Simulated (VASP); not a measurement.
Here is a VASP 6.6.1 calculation.

Contents of INCAR:

```
PREC = Accurate
ENCUT = 520
EDIFF = 1E-6
ISMEAR = 0
SIGMA = 0.05
LREAL = False
LASPH = True
NELM = 200
ALGO = Normal
ISIF = 2
LWAVE = False
LCHARG = True
ISPIN = 2
MAGMOM = 0 0 0 0 0 0 1
LORBIT = 11
LMAXMIX = 4
LDIPOL = True
IDIPOL = 3
DIPOL = 0.5 0.5 0.320
GGA = PE
IVDW = 12
LELF = True
LVHAR = True
LVACPOTAV = True
NBANDS = 38
GGA_COMPAT = False
NELMDL = -8
```

KPOINTS

```
Automatic mesh
0
Gamma
  9 9 1
```

POSCAR

```
Hf2ClO4
1.0
    3.5874453701      0.0000000000      0.0000000000
   -1.7937226850      3.1068188252      0.0000000000
    0.0000000000      0.0000000000     21.4612281329
O Hf Cl
4 2 1
Direct
    0.0000000000      0.0000000000      0.1863826234
    0.3333333333      0.6666666667      0.2546251504
    0.6666666667      0.3333333333      0.3182215794
    0.0000000000      0.0000000000      0.3895969085
    0.6666666667      0.3333333333      0.2205038869
    0.3333333333      0.6666666667      0.3527665830
    0.0000000000      0.0000000000      0.5200647448
```

Potentials or basis: VASP PAW PBE potentials, release 64 (O, Hf_pv, Cl).

The run is started by

```sh
$ cat potpaw_PBE.64/O/POTCAR potpaw_PBE.64/Hf_pv/POTCAR potpaw_PBE.64/Cl/POTCAR > POTCAR
$ mpirun -np 1 vasp_std > vasp.out
```

(1) Estimate the band gap on the k mesh.

(2) Predict the site moments.

(3) Estimate the net moment.

(4) What does it give for the largest force?

## Answers

(1) zero (filled and empty bands overlap).

(2) O +0.00, +0.01, +0.07 (each value once); Hf -0.00, +0.00; Cl +0.70 μB.

(3) 1.00 μB per cell.

(4) 0.692 eV/Å.

Caveat: spin-orbit coupling is left out, which moves the levels of the heavy elements.

The PBE+D3(BJ) single point behind this (7 atoms in its input) took 7.5 min on one MPI rank of Intel Xeon Platinum 8488C (Sapphire Rapids). The host was shared with other jobs, which can slow a run.
